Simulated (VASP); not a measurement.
# BSbH2 in VASP: a series of runs

BSbH2 is run at these levels: PBE+D3(BJ), r2SCAN; tasks: single point.

Program: VASP 6.6.1. These are calculated values, not measurements. Logs are shortened: lines on timing, memory, paths and dates and some standing lists are left out, and cuts for length are marked.

## 1. The cell of the first run

The cell holds a slab with vacuum, 4 atoms: a = 3.732 Å, b = 3.732 Å, c = 32.000 Å, α = 90.00°, β = 90.00°, γ = 120.00°.

## 2. Single point, PBE+D3(BJ)

The input, INCAR:

```
PREC = Accurate
ENCUT = 420
EDIFF = 1E-6
ISMEAR = 0
SIGMA = 0.02
LREAL = F
LASPH = T
NELM = 120
ALGO = Normal
ISIF = 2
LWAVE = F
LCHARG = F
LDIPOL = T
IDIPOL = 3
DIPOL = 0.5 0.5 0.496
GGA = PE
IVDW = 12
NBANDS = 18
GGA_COMPAT = F
NELMDL = -8
```

The input, KPOINTS:

```
Automatic mesh
0
Gamma
  9 9 1
```

The input, POSCAR:

```
BSbH2
1.0
    3.7316309718      0.0000000000      0.0000000000
   -1.8658154859      3.2316872191      0.0000000000
    0.0000000000      0.0000000000     32.0000000000
B Sb H
1 1 2
Direct
    0.3333333333      0.6666666667      0.5096137039
    0.6666666667      0.3333333333      0.4897426182
    0.3333333333      0.6666666667      0.5473319649
    0.6666666667      0.3333333333      0.4361242131
```

Potentials or basis: VASP PAW PBE potentials, release 64 (B, Sb_d_GW, H).

On the command line:

```console
$ cat potpaw_PBE.64/B/POTCAR potpaw_PBE.64/Sb_d_GW/POTCAR potpaw_PBE.64/H/POTCAR > POTCAR
$ mpirun -np 1 vasp_std > vasp.out
```

OUTCAR:

```text
PREC = Accurate
   ENCUT = 420
   EDIFF = 1E-6
   ISMEAR = 0
   LREAL = F
   LASPH = T
   NELM = 120
   ISIF = 2
   GGA = PE
   IVDW = 12
   NELMDL = -8
 IVDW          = 12

 ion  position               nearest neighbor table
   1  0.333  0.667  0.510-   3 1.21   2 2.25   2 2.25   2 2.25
   2  0.667  0.333  0.490-   4 1.72   1 2.25   1 2.25   1 2.25
   3  0.333  0.667  0.547-   1 1.21
   4  0.667  0.333  0.436-   2 1.72

  LATTYP: Found a hexagonal cell.
 ALAT       =     3.7316309718
 C/A-ratio  =     8.5753388376

  Lattice vectors:

 A1 = (   3.7316309718,   0.0000000000,   0.0000000000)
 A2 = (  -1.8658154859,   3.2316872191,   0.0000000000)
 A3 = (   0.0000000000,   0.0000000000,  32.0000000000)

Analysis of symmetry for initial positions (statically):
=====================================================================
 Subroutine PRICEL returns:
 Original cell was already a primitive cell.

 Routine SETGRP: Setting up the symmetry group for a
 hexagonal supercell.

 Subroutine GETGRP returns: Found  6 space group operations
 (whereof  6 operations were pure point group operations)
 out of a pool of 24 trial point group operations.

The static configuration has the point symmetry C_3v.

Analysis of symmetry for dynamics (positions and initial velocities):
=====================================================================
 Subroutine PRICEL returns:
 Original cell was already a primitive cell.

 Routine SETGRP: Setting up the symmetry group for a
 hexagonal supercell.

 Subroutine GETGRP returns: Found  6 space group operations
 (whereof  6 operations were pure point group operations)
 out of a pool of 24 trial point group operations.

The dynamic configuration has the point symmetry C_3v.

 Subroutine INISYM returns: Found  6 space group operations
 (whereof  6 operations are pure point group operations),
 and found     1 'primitive' translations

----------------------------------------------------------------------------------------

                                     Primitive cell

  volume of cell :     385.9029

  direct lattice vectors                    reciprocal lattice vectors
     3.731630972  0.000000000  0.000000000     0.267979339  0.154717943  0.000000000
    -1.865815486  3.231687219  0.000000000     0.000000000  0.309435887  0.000000000
     0.000000000  0.000000000 32.000000000     0.000000000  0.000000000  0.031250000

  length of vectors
     3.731630972  3.731630972 32.000000000     0.309435887  0.309435887  0.031250000

  position of ions in fractional coordinates (direct lattice)
     0.333333333  0.666666667  0.509613704
     0.666666667  0.333333333  0.489742618
     0.333333333  0.666666667  0.547331965
     0.666666667  0.333333333  0.436124213

  ion indices of the primitive-cell ions
   primitive index   ion index
                 1           1
                 2           2
                 3           3
                 4           4

----------------------------------------------------------------------------------------

 KPOINTS: Automatic mesh

Automatic generation of k-mesh.
 Grid dimensions read from file:
 generate k-points for:    9    9    1

 Generating k-lattice:

  Cartesian coordinates                     Fractional coordinates (reciprocal lattice)
     0.029775482  0.017190883  0.000000000     0.111111111 -0.000000000  0.000000000
     0.000000000  0.034381765  0.000000000     0.000000000  0.111111111  0.000000000
     0.000000000  0.000000000  0.031250000     0.000000000  0.000000000  1.000000000

  Length of vectors
     0.034381765  0.034381765  0.031250000

  Shift w.r.t. Gamma in fractional coordinates (k-lattice)
     0.000000000  0.000000000  0.000000000

 Subroutine IBZKPT returns following result:
 ===========================================

 Found     12 irreducible k-points:

 Following reciprocal coordinates:
            Coordinates               Weight
  0.000000  0.000000  0.000000      1.000000
  0.111111  0.000000  0.000000      6.000000
  0.222222  0.000000  0.000000      6.000000
  0.333333  0.000000  0.000000      6.000000
  0.444444  0.000000  0.000000      6.000000
  0.111111  0.111111  0.000000      6.000000
  0.222222  0.111111  0.000000     12.000000
  0.333333  0.111111  0.000000     12.000000
  0.444444  0.111111  0.000000      6.000000
  0.222222  0.222222  0.000000      6.000000
  0.333333  0.222222  0.000000     12.000000
  0.333333  0.333333  0.000000      2.000000
   k-points           NKPTS =     12   k-points in BZ     NKDIM =     12   number of bands    NBANDS=     18
   number of dos      NEDOS =    301   number of ions     NIONS =      4
   total plane-waves  NPLWV = 169344
   dimension x,y,z NGX =    28 NGY =   28 NGZ =  216
   dimension x,y,z NGXF=    56 NGYF=   56 NGZF=  432
   ions per type =               1   1   2
   NGX,Y,Z   is equivalent  to a cutoff of  12.47, 12.47, 11.22 a.u.
   NGXF,Y,Z  is equivalent  to a cutoff of  24.95, 24.95, 22.44 a.u.
 SYSTEM =  unknown system
   PREC   = accura    normal or accurate (medium, high low for compatibility)
   ISTART =      0    job   : 0-new  1-cont  2-samecut
   ICHARG =      2    charge: 1-file 2-atom 10-const
   ISPIN  =      1    spin polarized calculation?
   LNONCOLLINEAR =      F non collinear calculations
   LSORBIT =      F    spin-orbit coupling
   LASPH  =      T    aspherical Exc in radial PAW
   ENCUT  =  420.0 eV  30.87 Ry    5.56 a.u.   6.24  6.24 53.47*2*pi/ulx,y,z
   NELM   =    120;   NELMIN=  2; NELMDL= -8     # of ELM steps
   EDIFF  = 0.1E-05   stopping-criterion for ELM
   LREAL  =      F    real-space projection
   EDIFFG = 0.1E-04   stopping-criterion for IOM
   NSW    =      0    number of steps for IOM
   IBRION =     -1    ionic relax: 0-MD 1-quasi-New 2-CG
   NFREE  =      0    steps in history (QN), initial steepest desc. (CG)
   ISIF   =      2    stress and relaxation
   ISYM   =      2    0-nonsym 1-usesym 2-fastsym
   POTIM  = 0.5000    time-step for ionic-motion
   TEBEG  =    0.0;   TEEND  =   0.0 temperature during run
   PSTRESS=    0.0 pullay stress
   NELECT =      20.0000    total number of electrons
   NUPDOWN=      -1.0000    fix difference up-down
   EMIN   =  10.00;   EMAX   =-10.00  energy-range for DOS
   EFERMI =   0.00;   METHOD = LEGACY
   ISMEAR =     0;   SIGMA  =   0.02  broadening in eV -4-tet -1-fermi 0-gaus
   EFERMI_NEDOS =   21; number of points for ismear=-14 and -15
   IALGO  =     38    algorithm
   IMIX   =      4    mixing-type and parameters
     AMIX     =   0.40;   BMIX     =  1.00
     AMIX_MAG =   1.60;   BMIX_MAG =  1.00
  volume/ion in A,a.u.               =      96.48       651.05
  Fermi-wavevector in a.u.,A,eV,Ry     =   0.610369  1.153429  5.068848  0.372550
  Thomas-Fermi vector in A             =   1.665904
   LORBIT       =      0    0 simple, 1 ext, 2 COOP (PROOUT), +10 PAW based schemes
   GGA     = PE    functional components
   LHFCALC =     F    Hartree Fock is set to
   AEXX    =    0.0000 exact exchange contribution
   IVDW    =    12    specifies the selected vdW correction
   LEPSILON=     F    determine dielectric tensor
   LRPA    =     F    only Hartree local field effects (RPA)
 non-spin polarized calculation
 Gauss-broadening in eV      SIGMA  =   0.02
  energy-cutoff  :      420.00
  volume of cell :      385.90
 maximum number of plane-waves:      7571
 NGX is ok and might be reduce to    28
   NGX = 13   NGY = 13   NGZ =107

 number of electron      20.0000008 magnetization

 dipolmoment           0.000000      0.000000      0.022176 electrons x Angstroem

 Free energy of the ion-electron system (eV)
  ---------------------------------------------------
  ext. energy  EPLUGINS =         0.00000000
  ---------------------------------------------------
  free energy    TOTEN  =       -16.93707194 eV

  energy without entropy =      -16.93707194  energy(sigma->0) =      -16.93707194

 E-fermi :  -3.6461     XC(G=0):  -1.6228

 val. band max:       -3.7851121926   @ k =   0.0000   0.0000   0.0000
 cond. band min:      -1.0986670095   @ k =   0.0000   0.0000   0.0000
 fundamental gap:      2.6864451831
 Fermi energy:        -3.6460865377

 k-point     1 :       0.0000    0.0000    0.0000
  band No.  band energies     occupation
      1     -32.3332      2.00000
      2     -32.2603      2.00000
      3     -32.2603      2.00000
      4     -32.2166      2.00000
      5     -32.2166      2.00000
      6     -15.5484      2.00000
[... 10 lines left out ...]
     17       1.2424      0.00000
     18       1.5779      0.00000

 k-point     2 :       0.1111    0.0000    0.0000
  band No.  band energies     occupation
      1     -32.3313      2.00000
      2     -32.2614      2.00000
      3     -32.2602      2.00000
      4     -32.2167      2.00000
      5     -32.2135      2.00000
      6     -15.3984      2.00000
[... 10 lines left out ...]
     17       1.4500      0.00000
     18       1.7486      0.00000

 k-point     3 :       0.2222    0.0000    0.0000
  band No.  band energies     occupation
      1     -32.3267      2.00000
      2     -32.2641      2.00000
      3     -32.2599      2.00000
      4     -32.2169      2.00000
      5     -32.2055      2.00000
      6     -14.9580      2.00000
[... 10 lines left out ...]
     17       2.1441      0.00000
     18       2.5125      0.00000

 k-point     4 :       0.3333    0.0000    0.0000
  band No.  band energies     occupation
      1     -32.3218      2.00000
      2     -32.2672      2.00000
      3     -32.2601      2.00000
      4     -32.2167      2.00000
      5     -32.1961      2.00000
      6     -14.2728      2.00000
[... 123 lines left out ...]
      4     -32.2131      2.00000
      5     -32.1962      2.00000
      6     -13.8864      2.00000
[... 10 lines left out ...]
     17       3.1156      0.00000
     18       3.4252      0.00000

 k-point    11 :       0.3333    0.2222    0.0000
  band No.  band energies     occupation
      1     -32.3160      2.00000
      2     -32.2677      2.00000
      3     -32.2629      2.00000
      4     -32.2100      2.00000
      5     -32.1948      2.00000
      6     -13.2166      2.00000
[... 10 lines left out ...]
     17       4.2226      0.00000
     18       4.3883      0.00000

 k-point    12 :       0.3333    0.3333    0.0000
  band No.  band energies     occupation
      1     -32.3146      2.00000
      2     -32.2667      2.00000
      3     -32.2646      2.00000
      4     -32.2054      2.00000
      5     -32.1981      2.00000
      6     -12.9066      2.00000
[... 10 lines left out ...]
     17       4.9009      0.00000
     18       4.9915      0.00000

------------------------ aborting loop because EDIFF is reached ----------------------------------------

 vacuum level on the upper side and lower side of the slab       (xc-potential included)         0.157        -0.170

 Edisp (eV)   -0.38685

 E8    (eV) :    -0.1613

  FORCE on cell =-STRESS in cart. coord.  units (eV):
  Direction    XX          YY          ZZ          XY          YZ          ZX
  --------------------------------------------------------------------------------------
  -------------------------------------------------------------------------------------
  Total      -0.11023    -0.11023    -0.07998    -0.00000     0.00000     0.00000
  in kB      -0.45764    -0.45764    -0.33206    -0.00000     0.00000     0.00000
  external pressure =       -0.42 kB  Pullay stress =        0.00 kB

 VOLUME and BASIS-vectors are now :
 -----------------------------------------------------------------------------
  energy-cutoff  :      420.00
  volume of cell :      385.90
      direct lattice vectors                 reciprocal lattice vectors
     3.731630972  0.000000000  0.000000000     0.267979339  0.154717943  0.000000000
    -1.865815486  3.231687219  0.000000000     0.000000000  0.309435887  0.000000000
     0.000000000  0.000000000 32.000000000     0.000000000  0.000000000  0.031250000

 POSITION                                       TOTAL-FORCE (eV/Angst)
 -----------------------------------------------------------------------------------
     -0.00000      2.15446     16.30764        -0.000000      0.000000     -0.013061
      1.86582      1.07723     15.67176        -0.000000     -0.000000      0.002772
     -0.00000      2.15446     17.51462         0.000000      0.000000      0.019485
      1.86582      1.07723     13.95597         0.000000      0.000000     -0.009196
 -----------------------------------------------------------------------------------
    total drift:                               -0.000000     -0.000000     -0.000322

  FREE ENERGIE OF THE ION-ELECTRON SYSTEM (eV)
  ---------------------------------------------------
  free  energy   TOTEN  =       -17.3239212077 eV

  energy  without entropy=      -17.3239212077  energy(sigma->0) =      -17.32392121

 vacuum level on the upper side and lower side of the slab         1.172         0.839
```

It took 4 min on 1 thread of Intel Xeon Platinum 8259CL at 2.50GHz (Skylake/Cascade Lake), shared host; peak memory 0.48 GiB.

What came out:

* Free energy: -17.3239 eV
* Largest force: 0.019 eV/Å
* Band gap on the k mesh: 2.69 eV
* Dispersion energy per atom: -0.097 eV

Forces in eV/Å, atoms in the order of the input:
```
B    0.000  0.000 -0.013
Sb   0.000  0.000  0.003
H    0.000  0.000  0.019
H    0.000  0.000 -0.009
```

Caveat: spin-orbit coupling is left out, which moves the levels of the heavy elements.

(Part 1 of 3 ends here.)
